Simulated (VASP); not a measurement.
# MgO (I4/mmm) in VASP: single point with r2SCAN

Aim: the single point of MgO with r2SCAN.

Everything below comes from runs of VASP 6.6.1. Logs are shortened: lines on timing, memory, paths and dates and some standing lists are left out, and cuts for length are marked.

## 1. The cell of the first run

Symmetry: I4/mmm, No. 139, tetragonal system. The conventional cell has a = 2.973 Å, b = 2.973 Å, c = 4.325 Å, α = 90.00°, β = 90.00°, γ = 90.00°. Mg (site symmetry 4/mmm) has 6 O at 2.10 to 2.16 Å within 2.8 Å. Within 2.8 Å of O (site symmetry 4/mmm) lie 6 Mg at 2.10 to 2.16 Å.

## 2. Single point, r2SCAN (uniaxial z strain +2.9%)

File POSCAR:

```
MgO
1.0
    0.0000000000      2.1021674168      2.1624996217
    2.1021674168      0.0000000000      2.1624996217
    2.1021674168      2.1021674168      0.0000000000
Mg O
1 1
Direct
    0.0000000000      0.0000000000      0.0000000000
    0.5000000000      0.5000000000      0.5000000000
```

File INCAR.step1:

```
SYSTEM = MgO
PREC = Accurate
ENCUT = 920
ISMEAR = 0
SIGMA = 0.01
LREAL = .False.
LASPH = .True.
NELM = 120
NBANDS = 15
GGA = PE
ALGO = Normal
EDIFF = 1E-5
LWAVE = .True.
LCHARG = .False.
GGA_COMPAT = .False.
```

File INCAR.step2:

```
SYSTEM = MgO
PREC = Accurate
ENCUT = 920
EDIFF = 1E-6
ISMEAR = 0
SIGMA = 0.01
LREAL = .False.
LASPH = .True.
NELM = 120
ALGO = Normal
ISIF = 2
LWAVE = .False.
LCHARG = .False.
METAGGA = R2SCAN
LMIXTAU = .True.
NBANDS = 15
ISTART = 1
GGA_COMPAT = .False.
```

File KPOINTS:

```
Automatic mesh
0
Gamma
  10 10 10
  0 0 0
```

Potentials or basis: VASP PAW PBE potentials, release 64 (Mg_sv, O).

Command:

```sh
$ cat potpaw_PBE.64/Mg_sv/POTCAR potpaw_PBE.64/O/POTCAR > POTCAR
$ cp INCAR.step1 INCAR
$ mpirun -np 1 vasp_std > vasp.out
$ cp INCAR.step2 INCAR
$ mpirun -np 1 vasp_std > vasp.out
```

OUTCAR:

```text
SYSTEM = MgO
   PREC = Accurate
   ENCUT = 920
   EDIFF = 1E-6
   ISMEAR = 0
   LREAL = .False.
   LASPH = .True.
   NELM = 120
   ISIF = 2
   METAGGA = R2SCAN
   ISTART = 1

 ion  position               nearest neighbor table
   1  0.000  0.000  0.000-   2 2.10   2 2.10   2 2.10   2 2.10
   2  0.500  0.500  0.500-   1 2.10   1 2.10   1 2.10   1 2.10

  LATTYP: Found a body centered tetragonal cell.
 ALAT       =     2.9729136712
 C/A-ratio  =     1.4548014916

  Lattice vectors:

 A1 = (  -2.1021674168,   0.0000000000,   2.1624996217)
 A2 = (   2.1021674168,   0.0000000000,   2.1624996217)
 A3 = (   0.0000000000,   2.1021674168,  -2.1624996217)

Analysis of symmetry for initial positions (statically):
=====================================================================
 Subroutine PRICEL returns:
 Original cell was already a primitive cell.

 Routine SETGRP: Setting up the symmetry group for a
 body centered tetragonal supercell.

 Subroutine GETGRP returns: Found 16 space group operations
 (whereof 16 operations were pure point group operations)
 out of a pool of 16 trial point group operations.

The static configuration has the point symmetry D_4h.

Analysis of symmetry for dynamics (positions and initial velocities):
=====================================================================
 Subroutine PRICEL returns:
 Original cell was already a primitive cell.

 Routine SETGRP: Setting up the symmetry group for a
 body centered tetragonal supercell.

 Subroutine GETGRP returns: Found 16 space group operations
 (whereof 16 operations were pure point group operations)
 out of a pool of 16 trial point group operations.

The dynamic configuration has the point symmetry D_4h.

 Subroutine INISYM returns: Found 16 space group operations
 (whereof 16 operations are pure point group operations),
 and found     1 'primitive' translations

----------------------------------------------------------------------------------------

                                     Primitive cell

  volume of cell :      19.1126

  direct lattice vectors                    reciprocal lattice vectors
     0.000000000  2.102167417  2.162499622    -0.237849753  0.237849753  0.231213913
     2.102167417  0.000000000  2.162499622     0.237849753 -0.237849753  0.231213913
     2.102167417  2.102167417  0.000000000     0.237849753  0.237849753 -0.231213913

  length of vectors
     3.015876732  3.015876732  2.972913671     0.408172615  0.408172615  0.408172615

  position of ions in fractional coordinates (direct lattice)
     0.000000000  0.000000000  0.000000000
     0.500000000  0.500000000  0.500000000

  ion indices of the primitive-cell ions
   primitive index   ion index
                 1           1
                 2           2

----------------------------------------------------------------------------------------

 KPOINTS: Automatic mesh

Automatic generation of k-mesh.
 Grid dimensions read from file:
 generate k-points for:   10   10   10

 Generating k-lattice:

  Cartesian coordinates                     Fractional coordinates (reciprocal lattice)
    -0.023784975  0.023784975  0.023121391     0.100000000  0.000000000  0.000000000
     0.023784975 -0.023784975  0.023121391     0.000000000  0.100000000  0.000000000
     0.023784975  0.023784975 -0.023121391     0.000000000  0.000000000  0.100000000

  Length of vectors
     0.040817261  0.040817261  0.040817261

  Shift w.r.t. Gamma in fractional coordinates (k-lattice)
     0.000000000  0.000000000  0.000000000

 Subroutine IBZKPT returns following result:
 ===========================================

 Found    102 irreducible k-points:

 Following reciprocal coordinates:
            Coordinates               Weight
  0.000000  0.000000  0.000000      1.000000
  0.100000  0.000000  0.000000      8.000000
  0.200000  0.000000  0.000000      8.000000
  0.300000  0.000000  0.000000      8.000000
  0.400000  0.000000  0.000000      8.000000
  0.500000  0.000000  0.000000      4.000000
[... 16 lines left out ...]
  0.300000  0.300000  0.000000      2.000000
  0.400000  0.300000  0.000000      8.000000
 [... further k-points ...]
   k-points           NKPTS =    102   k-points in BZ     NKDIM =    102   number of bands    NBANDS=     15
   number of dos      NEDOS =    301   number of ions     NIONS =      2
   total plane-waves  NPLWV =  27000
   dimension x,y,z NGX =    30 NGY =   30 NGZ =   30
   dimension x,y,z NGXF=    60 NGYF=   60 NGZF=   60
   ions per type =               1   1
   NGX,Y,Z   is equivalent  to a cutoff of  16.54, 16.54, 16.78 a.u.
   NGXF,Y,Z  is equivalent  to a cutoff of  33.07, 33.07, 33.55 a.u.
 SYSTEM =  MgO
   PREC   = accura    normal or accurate (medium, high low for compatibility)
   ISTART =      1    job   : 0-new  1-cont  2-samecut
   ICHARG =      0    charge: 1-file 2-atom 10-const
   ISPIN  =      1    spin polarized calculation?
   LNONCOLLINEAR =      F non collinear calculations
   LSORBIT =      F    spin-orbit coupling
   LASPH  =      T    aspherical Exc in radial PAW
   ENCUT  =  920.0 eV  67.62 Ry    8.22 a.u.   7.46  7.46  7.35*2*pi/ulx,y,z
   NELM   =    120;   NELMIN=  2; NELMDL=  0     # of ELM steps
   EDIFF  = 0.1E-05   stopping-criterion for ELM
   LREAL  =      F    real-space projection
   EDIFFG = 0.1E-04   stopping-criterion for IOM
   NSW    =      0    number of steps for IOM
   IBRION =     -1    ionic relax: 0-MD 1-quasi-New 2-CG
   NFREE  =      0    steps in history (QN), initial steepest desc. (CG)
   ISIF   =      2    stress and relaxation
   ISYM   =      2    0-nonsym 1-usesym 2-fastsym
   POTIM  = 0.5000    time-step for ionic-motion
   TEBEG  =    0.0;   TEEND  =   0.0 temperature during run
   PSTRESS=    0.0 pullay stress
   NELECT =      16.0000    total number of electrons
   NUPDOWN=      -1.0000    fix difference up-down
   EMIN   =  10.00;   EMAX   =-10.00  energy-range for DOS
   EFERMI =   0.00;   METHOD = LEGACY
   ISMEAR =     0;   SIGMA  =   0.01  broadening in eV -4-tet -1-fermi 0-gaus
   EFERMI_NEDOS =   21; number of points for ismear=-14 and -15
   IALGO  =     38    algorithm
   IMIX   =      4    mixing-type and parameters
     AMIX     =   0.40;   BMIX     =  1.00
     AMIX_MAG =   1.60;   BMIX_MAG =  1.00
  volume/ion in A,a.u.               =       9.56        64.49
  Fermi-wavevector in a.u.,A,eV,Ry     =   1.542912  2.915682 32.389741  2.380579
  Thomas-Fermi vector in A             =   2.648650
   LORBIT       =      0    0 simple, 1 ext, 2 COOP (PROOUT), +10 PAW based schemes
   METAGGA = R2SCAN    functional components
   LHFCALC =     F    Hartree Fock is set to
   AEXX    =    0.0000 exact exchange contribution
   IVDW    =     0    specifies the selected vdW correction
   LEPSILON=     F    determine dielectric tensor
   LRPA    =     F    only Hartree local field effects (RPA)
 non-spin polarized calculation
 Gauss-broadening in eV      SIGMA  =   0.01
  energy-cutoff  :      920.00
  volume of cell :       19.11
 maximum number of plane-waves:      1243
 NGX is ok and might be reduce to    30

 number of electron      15.9999994 magnetization

 Free energy of the ion-electron system (eV)
  ---------------------------------------------------
  ext. energy  EPLUGINS =         0.00000000
  ---------------------------------------------------
  free energy    TOTEN  =       -16.14403848 eV

  energy without entropy =      -16.14403848  energy(sigma->0) =      -16.14403848

 E-fermi :   2.4292     XC(G=0): -11.9142

 val. band max:        2.3844917330   @ k =   0.0000   0.0000   0.0000
 cond. band min:       7.7594362483   @ k =   0.0000   0.0000   0.0000
 fundamental gap:      5.3749445152
 Fermi energy:         2.4291684093

 k-point     1 :       0.0000    0.0000    0.0000
  band No.  band energies     occupation
      1     -72.7061      2.00000
      2     -37.8070      2.00000
      3     -37.7880      2.00000
      4     -37.7880      2.00000
      5     -15.7284      2.00000
      6       2.3261      2.00000
      7       2.3261      2.00000
      8       2.3845      2.00000
      9       7.7594      0.00000
     10      18.8838      0.00000
     11      19.1826      0.00000
     12      19.1826      0.00000
     13      23.1235      0.00000
     14      24.4697      0.00000
     15      25.3995      0.00000

 k-point     2 :       0.1000    0.0000    0.0000
  band No.  band energies     occupation
      1     -72.7053      2.00000
      2     -37.8104      2.00000
      3     -37.7930      2.00000
      4     -37.7885      2.00000
      5     -15.6260      2.00000
      6       1.7248      2.00000
      7       2.2646      2.00000
      8       2.2942      2.00000
      9       8.3726      0.00000
     10      17.8346      0.00000
     11      19.2205      0.00000
     12      19.4354      0.00000
     13      23.7932      0.00000
     14      24.6195      0.00000
     15      24.7979      0.00000

 k-point     3 :       0.2000    0.0000    0.0000
  band No.  band energies     occupation
      1     -72.7035      2.00000
      2     -37.8243      2.00000
      3     -37.8009      2.00000
      4     -37.7900      2.00000
      5     -15.3463      2.00000
      6       0.4382      2.00000
      7       2.1081      2.00000
      8       2.1098      2.00000
      9       9.5854      0.00000
     10      16.3160      0.00000
     11      19.6585      0.00000
     12      19.9849      0.00000
     13      23.2067      0.00000
     14      23.8131      0.00000
     15      25.8330      0.00000

 k-point     4 :       0.3000    0.0000    0.0000
  band No.  band energies     occupation
      1     -72.7012      2.00000
      2     -37.8465      2.00000
      3     -37.8056      2.00000
      4     -37.7918      2.00000
      5     -14.9730      2.00000
      6      -0.8597      2.00000
      7       1.8939      2.00000
      8       1.9229      2.00000
      9      10.5688      0.00000
     10      15.6227      0.00000
     11      19.6915      0.00000
     12      20.2188      0.00000
     13      23.7996      0.00000
     14      24.1300      0.00000
     15      25.2727      0.00000
[... 307 lines left out ...]
 k-point    22 :      -0.2000    0.2000    0.0000
  band No.  band energies     occupation
      1     -72.7004      2.00000
      2     -37.8380      2.00000
      3     -37.8252      2.00000
      4     -37.7908      2.00000
      5     -14.8509      2.00000
      6      -0.7442      2.00000
      7       1.0734      2.00000
      8       1.9180      2.00000
      9      11.5304      0.00000
     10      15.0137      0.00000
     11      18.4814      0.00000
     12      21.4778      0.00000
     13      21.9576      0.00000
     14      24.8604      0.00000
     15      28.0196      0.00000

 k-point    23 :       0.3000    0.3000    0.0000
  band No.  band energies     occupation
      1     -72.7001      2.00000
      2     -37.8497      2.00000
      3     -37.8031      2.00000
      4     -37.8031      2.00000
      5     -14.8372      2.00000
      6      -0.7280      2.00000
      7       1.4728      2.00000
      8       1.4728      2.00000
      9      11.9741      0.00000
     10      13.8267      0.00000
     11      17.4856      0.00000
     12      21.5116      0.00000
     13      21.5116      0.00000
     14      27.9506      0.00000
     15      30.5296      0.00000

 k-point    24 :       0.4000    0.3000    0.0000
  band No.  band energies     occupation
      1     -72.6987      2.00000
      2     -37.8580      2.00000
      3     -37.8092      2.00000
      4     -37.8055      2.00000
      5     -14.6136      2.00000
      6      -1.1521      2.00000
      7       1.1079      2.00000
      8       1.3360      2.00000
      9      12.7717      0.00000
     10      13.5724      0.00000
     11      16.6891      0.00000
     12      21.8056      0.00000
     13      21.9642      0.00000
     14      28.6437      0.00000
     15      30.1501      0.00000

 [... further k-points ...]

------------------------ aborting loop because EDIFF is reached ----------------------------------------

  FORCE on cell =-STRESS in cart. coord.  units (eV):
  Direction    XX          YY          ZZ          XY          YZ          ZX
  --------------------------------------------------------------------------------------
  -------------------------------------------------------------------------------------
  Total       -0.2397015     -0.2397015     -0.8201766      0.0000000     -0.0000000     -0.0000000
  in kB      -20.0937365    -20.0937365    -68.7538983      0.0000000     -0.0000000     -0.0000000
  external PRESSURE =     -36.3137904 kB  Pullay stress =       0.0000000 kB

 VOLUME and BASIS-vectors are now :
 -----------------------------------------------------------------------------
  energy-cutoff  :      920.00
  volume of cell :       19.11
      direct lattice vectors                 reciprocal lattice vectors
     0.000000000  2.102167417  2.162499622    -0.237849753  0.237849753  0.231213913
     2.102167417  0.000000000  2.162499622     0.237849753 -0.237849753  0.231213913
     2.102167417  2.102167417  0.000000000     0.237849753  0.237849753 -0.231213913

 POSITION                                       TOTAL-FORCE (eV/Angst)
 -----------------------------------------------------------------------------------
      0.00000      0.00000      0.00000        -0.000000      0.000000      0.000000
      2.10217      2.10217      2.16250         0.000000     -0.000000     -0.000000
 -----------------------------------------------------------------------------------
    total drift:                                0.000000      0.000000      0.000000

  FREE ENERGIE OF THE ION-ELECTRON SYSTEM (eV)
  ---------------------------------------------------
  free  energy   TOTEN  =       -16.1440384831 eV

  energy  without entropy=      -16.1440384831  energy(sigma->0) =      -16.14403848
```

Wall time 1.9 min (1 thread of Intel Xeon 6975P-C (Granite Rapids), shared host); peak memory 0.21 GiB.

Results:

* Free energy: -16.1440 eV
* Pressure: -3.6 GPa
* Band gap on the k mesh: 5.37 eV

Stress tensor (GPa, compression positive):
```
-2.01  0.00  0.00
 0.00 -2.01  0.00
 0.00  0.00 -6.88
```

Caveat: the cell differs from its parent crystal (uniaxial z strain +2.9%); the cell stands under tension; the PAW data sets were made with another functional, which shifts forces and pressure a little.
